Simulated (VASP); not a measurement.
# Si4B (P4/mmm) in VASP: notebook

Runs on Si4B. Level: PBE. Tasks: single point, relaxation of cell and atoms.

All numbers are computed with VASP 6.6.1; they aren't measurements. Logs are shortened: lines on timing, memory, paths and dates and some standing lists are left out, and cuts for length are marked.

## Step 1: The cell of the first run

The structure is tetragonal, space group P4/mmm (No. 123). The conventional cell has a = 4.660 Å, b = 4.660 Å, c = 3.813 Å, α = 90.00°, β = 90.00°, γ = 90.00°. Within 3.1 Å of Si (site symmetry mmm) lie 6 Si at 2.33 to 3.01 Å and 2 B at 2.33 Å. Si (site symmetry 4/mmm) has 2 B at 1.91 Å within 2.5 Å. Si (site symmetry 4/mmm) has 4 Si at 2.33 Å within 3.1 Å. B (site symmetry 4/mmm) has 6 Si at 1.91 to 2.33 Å within 2.5 Å.

The cell was generated, and may not be a known phase.

## Step 2: Single point, PBE

INCAR reads:

```
  ALGO = Normal
  EDIFF = 1E-6
  ENCUT = 500
  GGA = PE
  GGA_COMPAT = False
  ISIF = 2
  ISMEAR = 0
  LASPH = True
  LCHARG = True
  LELF = True
  LREAL = False
  LVHAR = True
  LWAVE = False
  NBANDS = 18
  NELM = 120
  PREC = Accurate
  SIGMA = 0.2
```

KPOINTS reads:

```
k-points
0
Gamma
  4 4 5
```

POSCAR reads:

```
Si4B
1.0
    4.6600218418      0.0000000000      0.0000000000
    0.0000000000      4.6600218418      0.0000000000
    0.0000000000      0.0000000000      3.8129189702
Si B
4 1
Direct
    0.5000000000      0.0000000000      0.0000000000
    0.0000000000      0.5000000000      0.0000000000
    0.5000000000      0.5000000000      0.5000000000
    0.0000000000      0.0000000000      0.0000000000
    0.5000000000      0.5000000000      0.0000000000
```

Potentials or basis: VASP PAW PBE potentials, release 64 (Si, B).

Launch:

```
$ cat potpaw_PBE.64/Si/POTCAR potpaw_PBE.64/B/POTCAR > POTCAR
$ mpirun -np 1 vasp_std > vasp.out
```

OUTCAR:

```text
EDIFF = 1E-6
   ENCUT = 500
   GGA = PE
   ISIF = 2
   ISMEAR = 0
   LASPH = True
   LREAL = False
   NELM = 120
   PREC = Accurate

 ion  position               nearest neighbor table
   1  0.500  0.000  0.000-   4 2.33   5 2.33   5 2.33   4 2.33   3 3.01   3 3.01   3 3.01   3 3.01

   2  0.000  0.500  0.000-   4 2.33   5 2.33   4 2.33   5 2.33   3 3.01   3 3.01   3 3.01   3 3.01

   3  0.500  0.500  0.500-   5 1.91   5 1.91   1 3.01   1 3.01   2 3.01   2 3.01   1 3.01   1 3.01
                             2 3.01   2 3.01
   4  0.000  0.000  0.000-   1 2.33   2 2.33   2 2.33   1 2.33
   5  0.500  0.500  0.000-   3 1.91   3 1.91   1 2.33   2 2.33   1 2.33   2 2.33

  LATTYP: Found a simple tetragonal cell.
 ALAT       =     4.6600218418
 C/A-ratio  =     0.8182191199

  Lattice vectors:

 A1 = (   4.6600218418,   0.0000000000,   0.0000000000)
 A2 = (   0.0000000000,   4.6600218418,   0.0000000000)
 A3 = (   0.0000000000,   0.0000000000,   3.8129189702)

Analysis of symmetry for initial positions (statically):
=====================================================================
 Subroutine PRICEL returns:
 Original cell was already a primitive cell.

 Routine SETGRP: Setting up the symmetry group for a
 simple tetragonal supercell.

 Subroutine GETGRP returns: Found 16 space group operations
 (whereof 16 operations were pure point group operations)
 out of a pool of 16 trial point group operations.

The static configuration has the point symmetry D_4h.

Analysis of symmetry for dynamics (positions and initial velocities):
=====================================================================
 Subroutine PRICEL returns:
 Original cell was already a primitive cell.

 Routine SETGRP: Setting up the symmetry group for a
 simple tetragonal supercell.

 Subroutine GETGRP returns: Found 16 space group operations
 (whereof 16 operations were pure point group operations)
 out of a pool of 16 trial point group operations.

The dynamic configuration has the point symmetry D_4h.

 Subroutine INISYM returns: Found 16 space group operations
 (whereof 16 operations are pure point group operations),
 and found     1 'primitive' translations

----------------------------------------------------------------------------------------

                                     Primitive cell

  volume of cell :      82.8006

  direct lattice vectors                    reciprocal lattice vectors
     4.660021842  0.000000000  0.000000000     0.214591269  0.000000000  0.000000000
     0.000000000  4.660021842  0.000000000     0.000000000  0.214591269  0.000000000
     0.000000000  0.000000000  3.812918970     0.000000000  0.000000000  0.262266261

  length of vectors
     4.660021842  4.660021842  3.812918970     0.214591269  0.214591269  0.262266261

  position of ions in fractional coordinates (direct lattice)
     0.500000000  0.000000000  0.000000000
     0.000000000  0.500000000  0.000000000
     0.500000000  0.500000000  0.500000000
     0.000000000  0.000000000  0.000000000
     0.500000000  0.500000000  0.000000000

  ion indices of the primitive-cell ions
   primitive index   ion index
                 1           1
                 2           2
                 3           3
                 4           4
                 5           5

----------------------------------------------------------------------------------------

 KPOINTS: k-points

Automatic generation of k-mesh.
 Grid dimensions read from file:
 generate k-points for:    4    4    5

 Generating k-lattice:

  Cartesian coordinates                     Fractional coordinates (reciprocal lattice)
     0.053647817  0.000000000  0.000000000     0.250000000  0.000000000  0.000000000
     0.000000000  0.053647817  0.000000000     0.000000000  0.250000000  0.000000000
     0.000000000  0.000000000  0.052453252     0.000000000  0.000000000  0.200000000

  Length of vectors
     0.053647817  0.053647817  0.052453252

  Shift w.r.t. Gamma in fractional coordinates (k-lattice)
     0.000000000  0.000000000  0.000000000

 Subroutine IBZKPT returns following result:
 ===========================================

 Found     18 irreducible k-points:

 Following reciprocal coordinates:
            Coordinates               Weight
  0.000000  0.000000  0.000000      1.000000
  0.250000  0.000000  0.000000      4.000000
  0.500000  0.000000  0.000000      2.000000
  0.250000  0.250000  0.000000      4.000000
  0.500000  0.250000  0.000000      4.000000
  0.500000  0.500000  0.000000      1.000000
[... 10 lines left out ...]
  0.500000  0.250000  0.400000      8.000000
  0.500000  0.500000  0.400000      2.000000
   k-points           NKPTS =     18   k-points in BZ     NKDIM =     18   number of bands    NBANDS=     18
   number of dos      NEDOS =    301   number of ions     NIONS =      5
   total plane-waves  NPLWV =  36288
   dimension x,y,z NGX =    36 NGY =   36 NGZ =   28
   dimension x,y,z NGXF=    72 NGYF=   72 NGZF=   56
   ions per type =               4   1
   NGX,Y,Z   is equivalent  to a cutoff of  12.84, 12.84, 12.21 a.u.
   NGXF,Y,Z  is equivalent  to a cutoff of  25.69, 25.69, 24.42 a.u.
 SYSTEM =  unknown system
   PREC   = accura    normal or accurate (medium, high low for compatibility)
   ISTART =      0    job   : 0-new  1-cont  2-samecut
   ICHARG =      2    charge: 1-file 2-atom 10-const
   ISPIN  =      1    spin polarized calculation?
   LNONCOLLINEAR =      F non collinear calculations
   LSORBIT =      F    spin-orbit coupling
   LASPH  =      T    aspherical Exc in radial PAW
   ENCUT  =  500.0 eV  36.75 Ry    6.06 a.u.   8.50  8.50  6.95*2*pi/ulx,y,z
   NELM   =    120;   NELMIN=  2; NELMDL= -5     # of ELM steps
   EDIFF  = 0.1E-05   stopping-criterion for ELM
   LREAL  =      F    real-space projection
   EDIFFG = 0.1E-04   stopping-criterion for IOM
   NSW    =      0    number of steps for IOM
   IBRION =     -1    ionic relax: 0-MD 1-quasi-New 2-CG
   NFREE  =      0    steps in history (QN), initial steepest desc. (CG)
   ISIF   =      2    stress and relaxation
   ISYM   =      2    0-nonsym 1-usesym 2-fastsym
   POTIM  = 0.5000    time-step for ionic-motion
   TEBEG  =    0.0;   TEEND  =   0.0 temperature during run
   PSTRESS=    0.0 pullay stress
   NELECT =      19.0000    total number of electrons
   NUPDOWN=      -1.0000    fix difference up-down
   EMIN   =  10.00;   EMAX   =-10.00  energy-range for DOS
   EFERMI =   0.00;   METHOD = LEGACY
   ISMEAR =     0;   SIGMA  =   0.20  broadening in eV -4-tet -1-fermi 0-gaus
   EFERMI_NEDOS =   21; number of points for ismear=-14 and -15
   IALGO  =     38    algorithm
   IMIX   =      4    mixing-type and parameters
     AMIX     =   0.40;   BMIX     =  1.00
     AMIX_MAG =   1.60;   BMIX_MAG =  1.00
  volume/ion in A,a.u.               =      16.56       111.75
  Fermi-wavevector in a.u.,A,eV,Ry     =   1.002263  1.894002 13.667466  1.004530
  Thomas-Fermi vector in A             =   2.134738
   LORBIT       =      0    0 simple, 1 ext, 2 COOP (PROOUT), +10 PAW based schemes
   GGA     = PE    functional components
   LHFCALC =     F    Hartree Fock is set to
   AEXX    =    0.0000 exact exchange contribution
   IVDW    =     0    specifies the selected vdW correction
   LEPSILON=     F    determine dielectric tensor
   LRPA    =     F    only Hartree local field effects (RPA)
 non-spin polarized calculation
 Gauss-broadening in eV      SIGMA  =   0.20
  energy-cutoff  :      500.00
  volume of cell :       82.80
 maximum number of plane-waves:      2123
 NGX is ok and might be reduce to    36

 number of electron      18.9999998 magnetization

 Free energy of the ion-electron system (eV)
  ---------------------------------------------------
  ext. energy  EPLUGINS =         0.00000000
  ---------------------------------------------------
  free energy    TOTEN  =       -24.34888862 eV

  energy without entropy =      -24.32151553  energy(sigma->0) =      -24.33520208

 E-fermi :   6.4876     XC(G=0): -10.0423

 val. band max:        6.4724235974   @ k =   0.5000   0.5000   0.0000
 cond. band min:       6.4957302777   @ k =   0.2500   0.0000   0.0000
 fundamental gap:      0.0233066803
 Fermi energy:         6.4875812906

 k-point     1 :       0.0000    0.0000    0.0000
  band No.  band energies     occupation
      1      -6.6323      2.00000
      2      -1.5509      2.00000
      3       0.2902      2.00000
      4       0.2902      2.00000
      5       0.3887      2.00000
      6       1.5128      2.00000
[... 10 lines left out ...]
     17      11.8943      0.00000
     18      12.5179      0.00000

 k-point     2 :       0.2500    0.0000    0.0000
  band No.  band energies     occupation
      1      -6.2737      2.00000
      2      -2.9983      2.00000
      3      -0.2234      2.00000
      4       0.6371      2.00000
      5       1.6446      2.00000
      6       2.9456      2.00000
[... 10 lines left out ...]
     17      12.1063      0.00000
     18      12.2511      0.00000

 k-point     3 :       0.5000    0.0000    0.0000
  band No.  band energies     occupation
      1      -5.5857      2.00000
      2      -4.3725      2.00000
      3       0.3855      2.00000
      4       1.3375      2.00000
      5       1.6056      2.00000
      6       1.7949      2.00000
[... 10 lines left out ...]
     17      12.3980      0.00000
     18      12.9380      0.00000

 k-point     4 :       0.2500    0.2500    0.0000
  band No.  band energies     occupation
      1      -5.9243      2.00000
      2      -2.9420      2.00000
      3      -2.0637      2.00000
      4       0.7393      2.00000
      5       1.7639      2.00000
      6       2.9810      2.00000
[... 249 lines left out ...]
      4      -1.3608      2.00000
      5       1.4144      2.00000
      6       3.0551      2.00000
[... 10 lines left out ...]
     17      13.4480      0.00000
     18      13.8208      0.00000

 k-point    17 :       0.5000    0.2500    0.4000
  band No.  band energies     occupation
      1      -4.0784      2.00000
      2      -3.3612      2.00000
      3      -1.9490      2.00000
      4      -0.6871      2.00000
      5      -0.1773      2.00000
      6       2.4994      2.00000
[... 10 lines left out ...]
     17      12.2838      0.00000
     18      13.3341      0.00000

 k-point    18 :       0.5000    0.5000    0.4000
  band No.  band energies     occupation
      1      -3.4845      2.00000
      2      -2.1702      2.00000
      3      -2.1702      2.00000
      4      -2.1330      2.00000
      5      -1.6150      2.00000
      6       3.0852      2.00000
[... 10 lines left out ...]
     17      12.1487      0.00000
     18      12.1487      0.00000

------------------------ aborting loop because EDIFF is reached ----------------------------------------

  FORCE on cell =-STRESS in cart. coord.  units (eV):
  Direction    XX          YY          ZZ          XY          YZ          ZX
  --------------------------------------------------------------------------------------
  -------------------------------------------------------------------------------------
  Total       -0.4060193     -0.4060193     -0.1099614      0.0000000      0.0000000      0.0000000
  in kB       -7.8564044     -7.8564044     -2.1277350      0.0000000      0.0000000      0.0000000
  external PRESSURE =      -5.9468480 kB  Pullay stress =       0.0000000 kB

 VOLUME and BASIS-vectors are now :
 -----------------------------------------------------------------------------
  energy-cutoff  :      500.00
  volume of cell :       82.80
      direct lattice vectors                 reciprocal lattice vectors
     4.660021842  0.000000000  0.000000000     0.214591269  0.000000000  0.000000000
     0.000000000  4.660021842  0.000000000     0.000000000  0.214591269  0.000000000
     0.000000000  0.000000000  3.812918970     0.000000000  0.000000000  0.262266261

 POSITION                                       TOTAL-FORCE (eV/Angst)
 -----------------------------------------------------------------------------------
      2.33001      0.00000      0.00000         0.000000      0.000000      0.000000
      0.00000      2.33001      0.00000         0.000000      0.000000      0.000000
      2.33001      2.33001      1.90646         0.000000      0.000000      0.000000
      0.00000      0.00000      0.00000         0.000000      0.000000      0.000000
      2.33001      2.33001      0.00000         0.000000      0.000000      0.000000
 -----------------------------------------------------------------------------------
    total drift:                               -0.000000      0.000000     -0.000000

  FREE ENERGIE OF THE ION-ELECTRON SYSTEM (eV)
  ---------------------------------------------------
  free  energy   TOTEN  =       -24.3488886246 eV

  energy  without entropy=      -24.3215155303  energy(sigma->0) =      -24.33520208
```

It took 18 s on 1 thread of Intel Xeon (Emerald Rapids), shared host; peak memory 0.18 GiB.

What came out:

| Quantity | Value |
| --- | --- |
| Free energy | -24.3489 eV |
| Pressure | -0.6 GPa |
| Band gap on the k mesh | zero (an odd number of electrons rules out a gap without spin polarisation) |

Levels at points of the mesh, in eV from the Fermi level:
| k point | band 5 | band 6 | band 7 | band 8 | band 9 | band 10 | band 11 | band 12 | band 13 | band 14 |
| --- | --- | --- | --- | --- | --- | --- | --- | --- | --- | --- |
| (0.00, 0.00, 0.00) | -6.10 | -4.97 | -1.80 | -1.80 | -1.29 | 0.36 | 0.47 | 2.96 | 2.97 | 4.12 |
| (0.50, 0.00, 0.00) | -4.88 | -4.69 | -4.22 | -0.80 | -0.44 | 0.38 | 1.85 | 1.97 | 2.44 | 4.29 |
| (0.50, 0.50, 0.00) | -4.48 | -0.60 | -0.02 | -0.02 | 0.87 | 0.87 | 1.28 | 1.80 | 2.61 | 2.70 |

Caveat: an odd number of electrons without spin polarisation forces a metal; a magnetic or distorted state may lie lower.

## Step 3: Relaxation of cell and atoms, PBE

This run uses another cell than the first one, of 15.82 Å³/atom.

INCAR reads:

```
ALGO     = Normal         # electronic algorithm
EDIFF    = 1E-7           # SCF threshold, eV
EDIFFG   = -0.08          # ionic threshold
ENCUT    = 500            # plane-wave cutoff, eV
GGA      = PE             # functional
GGA_COMPAT= F            
IBRION   = 2              # ionic algorithm
ISIF     = 3              # what is computed and relaxed
ISMEAR   = 0              # smearing method
LASPH    = T              # aspherical terms in the spheres
LCHARG   = F              # write CHGCAR
LREAL    = F              # projectors in reciprocal space
LWAVE    = F              # write WAVECAR
NELM     = 120            # most SCF steps
NELMIN   = 4            
NSW      = 36             # ionic steps
PREC     = Accurate       # precision mode
SIGMA    = 0.2            # smearing width, eV
```

KPOINTS reads:

```
k-points
0
Gamma
  3 3 6
```

POSCAR reads:

```
Si4B
1.0
    5.3954053100      0.0000000000      0.0000000000
    0.0000000000      5.3954053100      0.0000000000
    0.0000000000      0.0000000000      2.7177712800
Si B
4 1
Direct
    0.2859642300      0.0000000000      0.5000000000
    0.7140357700      0.0000000000      0.5000000000
    0.0000000000      0.2859642300      0.5000000000
    0.0000000000      0.7140357700      0.5000000000
    0.0000000000      0.0000000000      0.0000000000
```

Potentials or basis: VASP PAW PBE potentials, release 64 (Si, B).

Launch:

```
$ cat potpaw_PBE.64/Si/POTCAR potpaw_PBE.64/B/POTCAR > POTCAR
$ mpirun -np 1 vasp_std > vasp.out
```

Run time: 2 min. Hardware: 1 thread of Intel Xeon 8481C, shared host; peak memory 0.17 GiB.

Results (log left out):

```
Free energy                           : -24.7380 eV
Relaxed volume                        : 19.76 Å³/atom
Relaxed cell                          : a = 5.999 Å, b = 5.999 Å, c = 2.746 Å, α = 90.00°, β = 90.00°, γ = 90.00°
Space group after relaxing (to 0.1 Å) : P4/mmm (No. 123)
Energy gained by relaxing             : 339.0 meV/atom
Ionic steps                           : 9
Pressure after relaxing               : 0.0 GPa
Largest force after relaxing          : 0.050 eV/Å
Band gap on the k mesh                : zero (an odd number of electrons rules out a gap without spin polarisation)
```

Forces on the atoms (eV/Å):
```
Si   0.050  0.000  0.000
Si  -0.050  0.000  0.000
Si   0.000  0.050  0.000
Si   0.000 -0.050  0.000
B    0.000  0.000  0.000
```

Stress tensor (GPa, compression positive):
```
 0.05  0.00  0.00
 0.00  0.05  0.00
 0.00  0.00 -0.23
```

Step by step:
```tsv
step	energy change (eV)	largest force (eV/Å)	pressure (GPa)	volume (Å³)
1	0.0000	3.5276	28.61	79.12
2	-0.0191	2.9667	-8.57	115.92
3	-1.4267	1.2083	1.80	93.84
4	-1.4281	1.1855	2.10	93.53
5	-1.6660	0.2485	-0.86	98.63
6	-1.6817	0.1485	-1.70	101.21
7	-1.6836	0.1673	-1.51	100.55
8	-1.6927	0.1531	0.66	98.04
9	-1.6952	0.0500	-0.05	98.81
```

Final structure:
```
CELL_PARAMETERS angstrom
5.99860 0.00000 0.00000
0.00000 5.99860 0.00000
0.00000 0.00000 2.74609
ATOMIC_POSITIONS crystal
Si 0.29109 0.00000 0.50000
Si 0.70891 0.00000 0.50000
Si 0.00000 0.29109 0.50000
Si 0.00000 0.70891 0.50000
B 0.00000 0.00000 0.00000
```

Levels at points of the mesh, in eV from the Fermi level:
| k point | band 7 | band 8 | band 9 | band 10 | band 11 | band 12 |
| --- | --- | --- | --- | --- | --- | --- |
| (0.00, 0.00, 0.00) | -0.78 | -0.78 | 0.62 | 1.27 | 1.27 | 2.42 |
| (0.00, 0.00, 0.50) | -4.85 | -4.59 | -2.76 | -1.17 | -0.56 | 2.77 |

Caveat: the k points lie up to 0.38 Å⁻¹ apart in the final cell, too coarse for converged energies and pressures of a metal; the volume moved by over 15 % at a fixed basis, so the end points are rough; an odd number of electrons without spin polarisation forces a metal; a magnetic or distorted state may lie lower; the relaxation stopped at a loose force limit of 0.08 eV/Å, so its end isn't a converged minimum.

The gap in the log of VASP goes by the Fermi energy; the results here count the filled bands.